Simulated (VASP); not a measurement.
# NbP (I4_1md) in VASP: single point with PBE

Aim: the single point of NbP with PBE.

Program: VASP 6.6.1. These are calculated values, not measurements. Logs are shortened: lines on timing, memory, paths and dates and some standing lists are left out, and cuts for length are marked.

### Step 1. The cell of the first run

The structure is tetragonal, space group I4_1md (No. 109). The conventional cell has a = 3.335 Å, b = 3.335 Å, c = 11.379 Å, α = 90.00°, β = 90.00°, γ = 90.00°. Within 3.4 Å of Nb (site symmetry 2mm) lie 6 P at 2.53 to 2.54 Å and 8 Nb at 3.30 to 3.33 Å. P (site symmetry 2mm) has 6 Nb at 2.53 to 2.54 Å and 8 P at 3.30 to 3.33 Å within 3.4 Å.

### Step 2. Single point, PBE

Input file INCAR:

```
PREC = Accurate ; ENCUT = 520
EDIFF = 1E-7 ; ISMEAR = 0
SIGMA = 0.1 ; LREAL = F
LASPH = T ; NELM = 100
ALGO = Normal ; ISIF = 2
LWAVE = F ; LCHARG = F
GGA = PE ; NBANDS = 26
```

Input file KPOINTS:

```
Automatic mesh
0
Gamma
  18 18 18
```

Input file POSCAR:

```
NbP
1.0
   -1.6675000000      1.6675000000      5.6895000000
    1.6675000000     -1.6675000000      5.6895000000
    1.6675000000      1.6675000000     -5.6895000000
Nb P
2 2
Direct
    0.7500662614      0.7500662614      0.0000000000
    0.5000662614      1.0000662614      0.5000000000
    0.3325623136      0.3325623136      0.0000000000
    0.0825623136      0.5825623136      0.5000000000
```

Potentials or basis: VASP PAW PBE potentials, release 64 (Nb_sv, P).

The run is started by

```sh
> cat potpaw_PBE.64/Nb_sv/POTCAR potpaw_PBE.64/P/POTCAR > POTCAR
> mpirun -np 1 vasp_std > vasp.out
```

OUTCAR:

```text
PREC = Accurate
   ENCUT = 520
   EDIFF = 1E-7
   ISMEAR = 0
   LREAL = F
   LASPH = T
   NELM = 100
   ISIF = 2
   GGA = PE

 ion  position               nearest neighbor table
   1  0.750  0.750  0.000-   4 2.53   4 2.53   3 2.54   3 2.54   3 2.54   3 2.54
   2  0.500  0.000  0.500-   3 2.53   3 2.53   4 2.54   4 2.54   4 2.54   4 2.54
   3  0.333  0.333  0.000-   2 2.53   2 2.53   1 2.54   1 2.54   1 2.54   1 2.54
   4  0.083  0.583  0.500-   1 2.53   1 2.53   2 2.54   2 2.54   2 2.54   2 2.54

  LATTYP: Found a body centered tetragonal cell.
 ALAT       =     3.3350000000
 C/A-ratio  =     3.4119940030

  Lattice vectors:

 A1 = (  -1.6675000000,   1.6675000000,   5.6895000000)
 A2 = (   1.6675000000,  -1.6675000000,   5.6895000000)
 A3 = (   1.6675000000,   1.6675000000,  -5.6895000000)

Analysis of symmetry for initial positions (statically):
=====================================================================
 Subroutine PRICEL returns:
 Original cell was already a primitive cell.

 Routine SETGRP: Setting up the symmetry group for a
 body centered tetragonal supercell.

 Subroutine GETGRP returns: Found  8 space group operations
 (whereof  4 operations were pure point group operations)
 out of a pool of 16 trial point group operations.

The static configuration has the point symmetry C_2v.
 The point group associated with its full space group is C_4v.

Analysis of symmetry for dynamics (positions and initial velocities):
=====================================================================
 Subroutine PRICEL returns:
 Original cell was already a primitive cell.

 Routine SETGRP: Setting up the symmetry group for a
 body centered tetragonal supercell.

 Subroutine GETGRP returns: Found  8 space group operations
 (whereof  4 operations were pure point group operations)
 out of a pool of 16 trial point group operations.

The dynamic configuration has the point symmetry C_2v.
 The point group associated with its full space group is C_4v.

 Subroutine INISYM returns: Found  8 space group operations
 (whereof  4 operations are pure point group operations),
 and found     1 'primitive' translations

----------------------------------------------------------------------------------------

                                     Primitive cell

  volume of cell :      63.2799

  direct lattice vectors                    reciprocal lattice vectors
    -1.667500000  1.667500000  5.689500000     0.000000000  0.299850075  0.087881185
     1.667500000 -1.667500000  5.689500000     0.299850075  0.000000000  0.087881185
     1.667500000  1.667500000 -5.689500000     0.299850075  0.299850075  0.000000000

  length of vectors
     6.158857260  6.158857260  6.158857260     0.312463070  0.312463070  0.424052043

  position of ions in fractional coordinates (direct lattice)
     0.750066261  0.750066261  0.000000000
     0.500066261  0.000066261  0.500000000
     0.332562314  0.332562314  0.000000000
     0.082562314  0.582562314  0.500000000

  ion indices of the primitive-cell ions
   primitive index   ion index
                 1           1
                 2           2
                 3           3
                 4           4

----------------------------------------------------------------------------------------

 KPOINTS: Automatic mesh

Automatic generation of k-mesh.
 Grid dimensions read from file:
 generate k-points for:   18   18   18

 Generating k-lattice:

  Cartesian coordinates                     Fractional coordinates (reciprocal lattice)
     0.000000000  0.016658337  0.004882288     0.055555556  0.000000000 -0.000000000
     0.016658337  0.000000000  0.004882288     0.000000000  0.055555556 -0.000000000
     0.016658337  0.016658337  0.000000000     0.000000000  0.000000000  0.055555556

  Length of vectors
     0.017359059  0.017359059  0.023558447

  Shift w.r.t. Gamma in fractional coordinates (k-lattice)
     0.000000000  0.000000000  0.000000000

 Subroutine IBZKPT returns following result:
 ===========================================

 Found    480 irreducible k-points:

 Following reciprocal coordinates:
            Coordinates               Weight
  0.000000  0.000000  0.000000      1.000000
  0.055556  0.000000 -0.000000      8.000000
  0.111111  0.000000 -0.000000      8.000000
  0.166667  0.000000  0.000000      8.000000
  0.222222 -0.000000  0.000000      8.000000
  0.277778  0.000000 -0.000000      8.000000
[... 16 lines left out ...]
 -0.277778  0.055556  0.000000     16.000000
 -0.222222  0.055556 -0.000000     16.000000
 [... further k-points ...]
   k-points           NKPTS =    480   k-points in BZ     NKDIM =    480   number of bands    NBANDS=     26
   number of dos      NEDOS =    301   number of ions     NIONS =      4
   total plane-waves  NPLWV = 110592
   dimension x,y,z NGX =    48 NGY =   48 NGZ =   48
   dimension x,y,z NGXF=    96 NGYF=   96 NGZF=   96
   ions per type =               2   2
   NGX,Y,Z   is equivalent  to a cutoff of  12.96, 12.96, 12.96 a.u.
   NGXF,Y,Z  is equivalent  to a cutoff of  25.91, 25.91, 25.91 a.u.
 SYSTEM =  unknown system
   PREC   = accura    normal or accurate (medium, high low for compatibility)
   ISTART =      0    job   : 0-new  1-cont  2-samecut
   ICHARG =      2    charge: 1-file 2-atom 10-const
   ISPIN  =      1    spin polarized calculation?
   LNONCOLLINEAR =      F non collinear calculations
   LSORBIT =      F    spin-orbit coupling
   LASPH  =      T    aspherical Exc in radial PAW
   ENCUT  =  520.0 eV  38.22 Ry    6.18 a.u.  11.45 11.45 11.45*2*pi/ulx,y,z
   NELM   =    100;   NELMIN=  2; NELMDL= -5     # of ELM steps
   EDIFF  = 0.1E-06   stopping-criterion for ELM
   LREAL  =      F    real-space projection
   EDIFFG = 0.1E-05   stopping-criterion for IOM
   NSW    =      0    number of steps for IOM
   IBRION =     -1    ionic relax: 0-MD 1-quasi-New 2-CG
   NFREE  =      0    steps in history (QN), initial steepest desc. (CG)
   ISIF   =      2    stress and relaxation
   ISYM   =      2    0-nonsym 1-usesym 2-fastsym
   POTIM  = 0.5000    time-step for ionic-motion
   TEBEG  =    0.0;   TEEND  =   0.0 temperature during run
   PSTRESS=    0.0 pullay stress
   NELECT =      36.0000    total number of electrons
   NUPDOWN=      -1.0000    fix difference up-down
   EMIN   =  10.00;   EMAX   =-10.00  energy-range for DOS
   EFERMI =   0.00;   METHOD = LEGACY
   ISMEAR =     0;   SIGMA  =   0.10  broadening in eV -4-tet -1-fermi 0-gaus
   EFERMI_NEDOS =   21; number of points for ismear=-14 and -15
   IALGO  =     38    algorithm
   IMIX   =      4    mixing-type and parameters
     AMIX     =   0.40;   BMIX     =  1.00
     AMIX_MAG =   1.60;   BMIX_MAG =  1.00
  volume/ion in A,a.u.               =      15.82       106.76
  Fermi-wavevector in a.u.,A,eV,Ry     =   1.356502  2.563417 25.036045  1.840097
  Thomas-Fermi vector in A             =   2.483500
   LORBIT       =      0    0 simple, 1 ext, 2 COOP (PROOUT), +10 PAW based schemes
   GGA     = PE    functional components
   LHFCALC =     F    Hartree Fock is set to
   AEXX    =    0.0000 exact exchange contribution
   IVDW    =     0    specifies the selected vdW correction
   LEPSILON=     F    determine dielectric tensor
   LRPA    =     F    only Hartree local field effects (RPA)
 non-spin polarized calculation
 Gauss-broadening in eV      SIGMA  =   0.10
  energy-cutoff  :      520.00
  volume of cell :       63.28
 maximum number of plane-waves:      1722
 NGX is ok and might be reduce to    48

 number of electron      36.0000000 magnetization

 Free energy of the ion-electron system (eV)
  ---------------------------------------------------
  ext. energy  EPLUGINS =         0.00000000
  ---------------------------------------------------
  free energy    TOTEN  =       -35.31795630 eV

  energy without entropy =      -35.31596450  energy(sigma->0) =      -35.31696040

 E-fermi :  10.7992     XC(G=0): -12.0759

 val. band max:       10.7726565093   @ k =  -0.1667  -0.4444   0.1667
 cond. band min:      10.7997689488   @ k =  -0.0556  -0.4444   0.0556
 fundamental gap:      0.0271124395
 Fermi energy:        10.7992007177

 k-point     1 :       0.0000    0.0000    0.0000
  band No.  band energies     occupation
      1     -44.1025      2.00000
      2     -44.0615      2.00000
      3     -20.3870      2.00000
      4     -20.1703      2.00000
      5     -20.1703      2.00000
      6     -20.0234      2.00000
[... 18 lines left out ...]
     25      14.9348      0.00000
     26      14.9348      0.00000

 k-point     2 :       0.0556    0.0000   -0.0000
  band No.  band energies     occupation
      1     -44.1017      2.00000
      2     -44.0612      2.00000
      3     -20.3839      2.00000
      4     -20.1792      2.00000
      5     -20.1696      2.00000
      6     -20.0324      2.00000
[... 18 lines left out ...]
     25      14.9133      0.00000
     26      15.0943      0.00000

 k-point     3 :       0.1111    0.0000   -0.0000
  band No.  band energies     occupation
      1     -44.0994      2.00000
      2     -44.0603      2.00000
      3     -20.3753      2.00000
      4     -20.2042      2.00000
      5     -20.1676      2.00000
      6     -20.0569      2.00000
[... 18 lines left out ...]
     25      15.0450      0.00000
     26      15.5036      0.00000

 k-point     4 :       0.1667    0.0000    0.0000
  band No.  band energies     occupation
      1     -44.0958      2.00000
      2     -44.0590      2.00000
      3     -20.3635      2.00000
      4     -20.2406      2.00000
      5     -20.1645      2.00000
      6     -20.0926      2.00000
[... 18 lines left out ...]
     25      15.3251      0.00000
     26      16.0322      0.00000

 k-point     5 :       0.2222   -0.0000    0.0000
  band No.  band energies     occupation
      1     -44.0913      2.00000
      2     -44.0575      2.00000
      3     -20.3560      2.00000
      4     -20.2777      2.00000
      5     -20.1607      2.00000
      6     -20.1340      2.00000
[... 18 lines left out ...]
     25      15.5757      0.00000
     26      16.5585      0.00000

 k-point     6 :       0.2778    0.0000   -0.0000
  band No.  band energies     occupation
      1     -44.0864      2.00000
      2     -44.0561      2.00000
      3     -20.3732      2.00000
      4     -20.2927      2.00000
      5     -20.1743      2.00000
      6     -20.1567      2.00000
[... 427 lines left out ...]
 k-point    21 :      -0.3889    0.0556    0.0000
  band No.  band energies     occupation
      1     -44.0772      2.00000
      2     -44.0533      2.00000
      3     -20.4446      2.00000
      4     -20.2958      2.00000
      5     -20.2150      2.00000
      6     -20.1576      2.00000
[... 18 lines left out ...]
     25      15.3971      0.00000
     26      17.2737      0.00000

 k-point    22 :      -0.3333    0.0556   -0.0000
  band No.  band energies     occupation
      1     -44.0814      2.00000
      2     -44.0540      2.00000
      3     -20.4096      2.00000
      4     -20.2906      2.00000
      5     -20.2059      2.00000
      6     -20.1607      2.00000
[... 18 lines left out ...]
     25      15.6029      0.00000
     26      17.1858      0.00000

 k-point    23 :      -0.2778    0.0556    0.0000
  band No.  band energies     occupation
      1     -44.0862      2.00000
      2     -44.0552      2.00000
      3     -20.3730      2.00000
      4     -20.2930      2.00000
      5     -20.1753      2.00000
      6     -20.1645      2.00000
[... 18 lines left out ...]
     25      15.7478      0.00000
     26      16.8922      0.00000

 k-point    24 :      -0.2222    0.0556   -0.0000
  band No.  band energies     occupation
      1     -44.0911      2.00000
      2     -44.0567      2.00000
      3     -20.3573      2.00000
      4     -20.2768      2.00000
      5     -20.1688      2.00000
      6     -20.1339      2.00000
[... 18 lines left out ...]
     25      15.6629      0.00000
     26      16.4496      0.00000

 [... further k-points ...]

------------------------ aborting loop because EDIFF is reached ----------------------------------------

  FORCE on cell =-STRESS in cart. coord.  units (eV):
  Direction    XX          YY          ZZ          XY          YZ          ZX
  --------------------------------------------------------------------------------------
  -------------------------------------------------------------------------------------
  Total        0.7414419      0.7414419      0.6594177      0.0000000      0.0000000      0.0000000
  in kB       18.7724917     18.7724917     16.6957309      0.0000000      0.0000000      0.0000000
  external PRESSURE =      18.0802381 kB  Pullay stress =       0.0000000 kB

 VOLUME and BASIS-vectors are now :
 -----------------------------------------------------------------------------
  energy-cutoff  :      520.00
  volume of cell :       63.28
      direct lattice vectors                 reciprocal lattice vectors
    -1.667500000  1.667500000  5.689500000     0.000000000  0.299850075  0.087881185
     1.667500000 -1.667500000  5.689500000     0.299850075  0.000000000  0.087881185
     1.667500000  1.667500000 -5.689500000     0.299850075  0.299850075  0.000000000

 POSITION                                       TOTAL-FORCE (eV/Angst)
 -----------------------------------------------------------------------------------
      0.00000      0.00000      8.53500         0.000000     -0.000000     -0.001609
      0.00000      1.66750      0.00075        -0.000000      0.000000     -0.001609
      0.00000      0.00000      3.78423        -0.000000     -0.000000      0.001609
      1.66750      0.00000      0.93948         0.000000      0.000000      0.001609
 -----------------------------------------------------------------------------------
    total drift:                                0.000000      0.000000      0.000074

  FREE ENERGIE OF THE ION-ELECTRON SYSTEM (eV)
  ---------------------------------------------------
  free  energy   TOTEN  =       -35.3179563019 eV

  energy  without entropy=      -35.3159644972  energy(sigma->0) =      -35.31696040
```

Run time: 28 min. Hardware: 1 thread of Intel Xeon Platinum 8488C (Sapphire Rapids), shared host; peak memory 0.82 GiB.

What came out:

* Free energy: -35.3180 eV
* Pressure: 1.8 GPa
* Band gap on the k mesh: zero (bands 18 and 19 overlap by 0.12 eV)

Stress tensor (GPa, compression positive):
```
1.88 0.00 0.00
0.00 1.88 0.00
0.00 0.00 1.67
```

Levels at points of the mesh, in eV from the Fermi level:
| k point | band 14 | band 15 | band 16 | band 17 | band 18 | band 19 | band 20 | band 21 | band 22 | band 23 |
| --- | --- | --- | --- | --- | --- | --- | --- | --- | --- | --- |
| (0.00, 0.00, 0.00) | -2.26 | -2.17 | -1.73 | -1.37 | -1.37 | 0.82 | 1.62 | 2.72 | 3.19 | 3.19 |
| (0.50, 0.00, 0.00) | -3.27 | -2.36 | -1.87 | -1.53 | -0.10 | 0.06 | 1.33 | 2.51 | 2.68 | 3.33 |
| (0.50, 0.50, 0.00) | -4.67 | -2.86 | -2.86 | -0.44 | -0.44 | 3.02 | 3.02 | 3.13 | 3.13 | 4.14 |
| (0.50, 0.50, 0.50) | -2.74 | -2.72 | -2.72 | -0.53 | -0.53 | 1.20 | 1.20 | 2.36 | 2.36 | 3.68 |

The gap in the log of VASP goes by the Fermi energy; the results here count the filled bands.